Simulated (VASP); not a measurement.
# P (P4/nmm) in VASP: single point with PBEsol

Aim: the single point of P with PBEsol.

All numbers are computed with VASP 6.6.1; they aren't measurements. Logs are shortened: lines on timing, memory, paths and dates and some standing lists are left out, and cuts for length are marked.

### 1 The cell of the first run

Symmetry: P4/nmm, No. 129, tetragonal system. The conventional cell has a = 9.384 Å, b = 9.384 Å, c = 7.400 Å, α = 90.00°, β = 90.00°, γ = 90.00°.

### 2 Single point, PBEsol, collinear spin (strain +0.0200 x Voigt [1, 1, 0, 0, 0, 0])

INCAR reads:

```
  PREC = Accurate
  ENCUT = 520
  EDIFF = 1E-6
  ISMEAR = 0
  SIGMA = 0.05
  LREAL = False
  LASPH = True
  NELM = 150
  ALGO = Normal
  ISIF = 2
  LWAVE = False
  LCHARG = True
  ISPIN = 2
  MAGMOM = 3.2 3.2 3.2 3.2
  LORBIT = 11
  GGA = PS
  LELF = True
  LVHAR = True
  NBANDS = 22
```

KPOINTS reads:

```
regular mesh
0
Gamma
  4 4 4
```

POSCAR reads:

```
P
1.0
    9.3840000000      0.0000000000      0.0000000000
    0.0000000000      9.3840000000      0.0000000000
    0.0000000000      0.0000000000      7.4000000000
P
4
Direct
    0.5000000000      0.5000000000      0.0000000000
    0.0000000000      0.0000000000      0.0000000000
    0.0000000000      0.5000000000      0.6250000000
    0.5000000000      0.0000000000      0.3750000000
```

Potentials or basis: VASP PAW PBE potentials, release 64 (P).

Run with:

```bash
cat potpaw_PBE.64/P/POTCAR > POTCAR
mpirun -np 1 vasp_std > vasp.out
```

OUTCAR:

```text
PREC = Accurate
   ENCUT = 520
   EDIFF = 1E-6
   ISMEAR = 0
   LREAL = False
   LASPH = True
   NELM = 150
   ISIF = 2
   ISPIN = 2
   LORBIT = 11
   GGA = PS

 ion  position               nearest neighbor table
   1  0.500  0.500  0.000-
   2  0.000  0.000  0.000-
   3  0.000  0.500  0.625-
   4  0.500  0.000  0.375-

  LATTYP: Found a simple tetragonal cell.
 ALAT       =     9.3840000000
 C/A-ratio  =     0.7885763001

  Lattice vectors:

 A1 = (   9.3840000000,   0.0000000000,   0.0000000000)
 A2 = (   0.0000000000,   9.3840000000,   0.0000000000)
 A3 = (   0.0000000000,   0.0000000000,   7.4000000000)

Analysis of symmetry for initial positions (statically):
=====================================================================
 Subroutine PRICEL returns:
 Original cell was already a primitive cell.

 Routine SETGRP: Setting up the symmetry group for a
 simple tetragonal supercell.

 Subroutine GETGRP returns: Found 16 space group operations
 (whereof  8 operations were pure point group operations)
 out of a pool of 16 trial point group operations.

The static configuration has the point symmetry D_2d.
 The point group associated with its full space group is D_4h.

Analysis of symmetry for dynamics (positions and initial velocities):
=====================================================================
 Subroutine PRICEL returns:
 Original cell was already a primitive cell.

 Routine SETGRP: Setting up the symmetry group for a
 simple tetragonal supercell.

 Subroutine GETGRP returns: Found 16 space group operations
 (whereof  8 operations were pure point group operations)
 out of a pool of 16 trial point group operations.

The dynamic configuration has the point symmetry D_2d.
 The point group associated with its full space group is D_4h.

Analysis of structural, dynamic, and magnetic symmetry:
=====================================================================
 Subroutine PRICEL returns:
 Original cell was already a primitive cell.

 Routine SETGRP: Setting up the symmetry group for a
 simple tetragonal supercell.

 Subroutine GETGRP returns: Found 16 space group operations
 (whereof  8 operations were pure point group operations)
 out of a pool of 16 trial point group operations.

[... 120 lines left out ...]
  Fermi-wavevector in a.u.,A,eV,Ry     =   0.512565  0.968607  3.574561  0.262723
  Thomas-Fermi vector in A             =   1.526611
   LORBIT       =     11    0 simple, 1 ext, 2 COOP (PROOUT), +10 PAW based schemes
   GGA     = PS    functional components
   LHFCALC =     F    Hartree Fock is set to
   AEXX    =    0.0000 exact exchange contribution
   IVDW    =     0    specifies the selected vdW correction
   LEPSILON=     F    determine dielectric tensor
   LRPA    =     F    only Hartree local field effects (RPA)
 spin polarized calculation
 Gauss-broadening in eV      SIGMA  =   0.05
  energy-cutoff  :      520.00
  volume of cell :      651.64
 maximum number of plane-waves:     17586
 NGX is ok and might be reduce to    70

 number of electron      19.9999992 magnetization      12.0001336

 Free energy of the ion-electron system (eV)
  ---------------------------------------------------
  ext. energy  EPLUGINS =         0.00000000
  ---------------------------------------------------
  free energy    TOTEN  =        -7.44085857 eV

  energy without entropy =       -7.44085857  energy(sigma->0) =       -7.44085857

 E-fermi :  -4.5656     XC(G=0):  -2.8743

 val. band max:       -4.8165214446   @ k =   0.0000   0.0000   0.0000
 cond. band min:      -2.6227516481   @ k =   0.0000   0.0000   0.0000
 fundamental gap:      2.1937697964
 Fermi energy:        -4.5656002674

 spin component 1

 k-point     1 :       0.0000    0.0000    0.0000
  band No.  band energies     occupation
      1     -13.4302      1.00000
      2     -13.4127      1.00000
      3     -13.4121      1.00000
      4     -13.3986      1.00000
      5      -5.0513      1.00000
      6      -5.0513      1.00000
[... 439 lines left out ...]
     21       1.8311      0.00000
     22       1.8311      0.00000
 Fermi energy:        -4.5656002674

 spin component 2

 k-point     1 :       0.0000    0.0000    0.0000
  band No.  band energies     occupation
      1     -10.7324      1.00000
      2     -10.7067      1.00000
      3     -10.7058      1.00000
      4     -10.6872      1.00000
      5      -2.6228      0.00000
      6      -2.6228      0.00000
[... 439 lines left out ...]
     21       2.7592      0.00000
     22       2.7592      0.00000

------------------------ aborting loop because EDIFF is reached ----------------------------------------

  FORCE on cell =-STRESS in cart. coord.  units (eV):
  Direction    XX          YY          ZZ          XY          YZ          ZX
  --------------------------------------------------------------------------------------
  -------------------------------------------------------------------------------------
  Total       -0.0181834     -0.0181834     -0.0228213      0.0000000      0.0000000      0.0000000
  in kB       -0.0447074     -0.0447074     -0.0561104      0.0000000      0.0000000      0.0000000
  external PRESSURE =      -0.0485084 kB  Pullay stress =       0.0000000 kB

 VOLUME and BASIS-vectors are now :
 -----------------------------------------------------------------------------
  energy-cutoff  :      520.00
  volume of cell :      651.64
      direct lattice vectors                 reciprocal lattice vectors
     9.384000000  0.000000000  0.000000000     0.106564365  0.000000000  0.000000000
     0.000000000  9.384000000  0.000000000     0.000000000  0.106564365  0.000000000
     0.000000000  0.000000000  7.400000000     0.000000000  0.000000000  0.135135135

 POSITION                                       TOTAL-FORCE (eV/Angst)
 -----------------------------------------------------------------------------------
      4.69200      4.69200      0.00000         0.000000     -0.000000     -0.000000
      0.00000      0.00000      0.00000         0.000000      0.000000     -0.000000
      0.00000      4.69200      4.62500         0.000000      0.000000     -0.001349
      4.69200      0.00000      2.77500         0.000000     -0.000000      0.001349
 -----------------------------------------------------------------------------------
    total drift:                               -0.000000      0.000000      0.000000

  FREE ENERGIE OF THE ION-ELECTRON SYSTEM (eV)
  ---------------------------------------------------
  free  energy   TOTEN  =        -7.4408585683 eV

  energy  without entropy=       -7.4408585683  energy(sigma->0) =       -7.44085857

 total charge

# of ion       s       p       d       tot
------------------------------------------
    1        1.148   1.185   0.000   2.333
    2        1.148   1.185   0.000   2.333
    3        1.148   1.185   0.000   2.333
    4        1.148   1.185   0.000   2.333
--------------------------------------------------
tot          4.592   4.738   0.000   9.330

 magnetization (x)

# of ion       s       p       d       tot
------------------------------------------
    1        0.018   1.185   0.000   1.202
    2        0.018   1.185   0.000   1.202
    3        0.018   1.185   0.000   1.202
    4        0.018   1.185   0.000   1.202
--------------------------------------------------
tot          0.072   4.738   0.000   4.810
```

OSZICAR:

```text
N       E                     dE             d eps       ncg     rms          rms(c)
DAV:   1     0.868702718274E+02    0.86870E+02   -0.49981E+03  1584   0.565E+02
DAV:   2     0.849291643824E+01   -0.78377E+02   -0.69144E+02  2316   0.934E+01
DAV:   3    -0.676725258734E+01   -0.15260E+02   -0.15203E+02  1968   0.377E+01
DAV:   4    -0.721548160328E+01   -0.44823E+00   -0.44808E+00  1908   0.871E+00
DAV:   5    -0.722371701884E+01   -0.82354E-02   -0.82349E-02  1932   0.130E+00    0.279E+00
DAV:   6    -0.741413192213E+01   -0.19041E+00   -0.54126E-01  1698   0.257E+00    0.790E-01
DAV:   7    -0.732619465559E+01    0.87937E-01   -0.68188E-02  1626   0.931E-01    0.348E-01
DAV:   8    -0.740398584269E+01   -0.77791E-01   -0.38403E-02  1788   0.521E-01    0.227E-01
DAV:   9    -0.744044449219E+01   -0.36459E-01   -0.74365E-03  1644   0.271E-01    0.902E-02
DAV:  10    -0.744100360772E+01   -0.55912E-03   -0.11881E-03  1656   0.130E-01    0.365E-02
DAV:  11    -0.744080809613E+01    0.19551E-03   -0.42239E-04  1596   0.124E-01    0.176E-02
DAV:  12    -0.744084659659E+01   -0.38500E-04   -0.50379E-05  1782   0.452E-02    0.779E-03
DAV:  13    -0.744085608059E+01   -0.94840E-05   -0.11679E-05  1752   0.225E-02    0.546E-03
DAV:  14    -0.744085741071E+01   -0.13301E-05   -0.24391E-05  1632   0.357E-02    0.260E-03
DAV:  15    -0.744085868973E+01   -0.12790E-05   -0.97464E-07  1586   0.682E-03    0.943E-04
DAV:  16    -0.744085856833E+01    0.12140E-06   -0.23606E-07  1452   0.330E-03
   1 F= -.74408586E+01 E0= -.74408586E+01  d E =-.971791E-13  mag=    12.0000
```

It took 5.6 min on 1 thread of Intel Xeon Platinum 8488C (Sapphire Rapids), shared host; peak memory 0.96 GiB.

What came out:

```yaml
Free_energy: -7.4409 eV
Pressure: 0.0 GPa
Band_gap_on_the_k_mesh: 2.19 eV
Net_moment: 12.00 μB per cell
Site_moments: P +1.20 μB
Valence_electrons_inside_the_program's_atomic_spheres: P 2.33
```

Levels at points of the mesh, in eV from the valence-band top:
Spin up:
| k point | band 14 | band 15 | band 16 | band 17 | band 18 | band 19 |
| --- | --- | --- | --- | --- | --- | --- |
| (0.00, 0.00, 0.00) | 0.00 | 0.00 | 0.00 | 4.74 | 6.21 | 6.22 |
| (0.50, 0.00, 0.00) | -0.04 | 0.00 | 0.00 | 5.30 | 5.30 | 6.69 |
| (0.50, 0.50, 0.00) | -0.04 | -0.02 | -0.02 | 5.80 | 5.80 | 5.81 |
| (0.00, 0.00, 0.50) | -0.03 | -0.01 | -0.01 | 5.61 | 5.64 | 6.93 |
| (0.50, 0.00, 0.50) | -0.03 | -0.02 | -0.02 | 5.98 | 5.98 | 6.14 |
| (0.50, 0.50, 0.50) | -0.01 | 0.00 | 0.00 | 6.12 | 6.12 | 6.18 |
Spin down:
```tsv
k point	band 1	band 2	band 3	band 4	band 5	band 6	band 7	band 8
(0.00, 0.00, 0.00)	-5.92	-5.89	-5.89	-5.87	2.19	2.19	2.34	2.34
(0.50, 0.00, 0.00)	-5.90	-5.90	-5.88	-5.88	2.26	2.26	2.34	2.34
(0.50, 0.50, 0.00)	-5.89	-5.89	-5.89	-5.89	2.29	2.29	2.35	2.35
(0.00, 0.00, 0.50)	-5.91	-5.89	-5.89	-5.87	2.28	2.28	2.34	2.34
(0.50, 0.00, 0.50)	-5.90	-5.90	-5.88	-5.88	2.26	2.26	2.30	2.30
(0.50, 0.50, 0.50)	-5.89	-5.89	-5.89	-5.89	2.21	2.21	2.22	2.22
```

Caveat: the cell differs from its parent crystal (strain +0.0200 x Voigt [1, 1, 0, 0, 0, 0]); the nearest neighbours stand farther apart than a usual bond; the PAW data sets were made with another functional, which shifts forces and pressure a little; this functional lacks dispersion, which binds layers or chains, so the pressure and a relaxed spacing across them are unreliable.
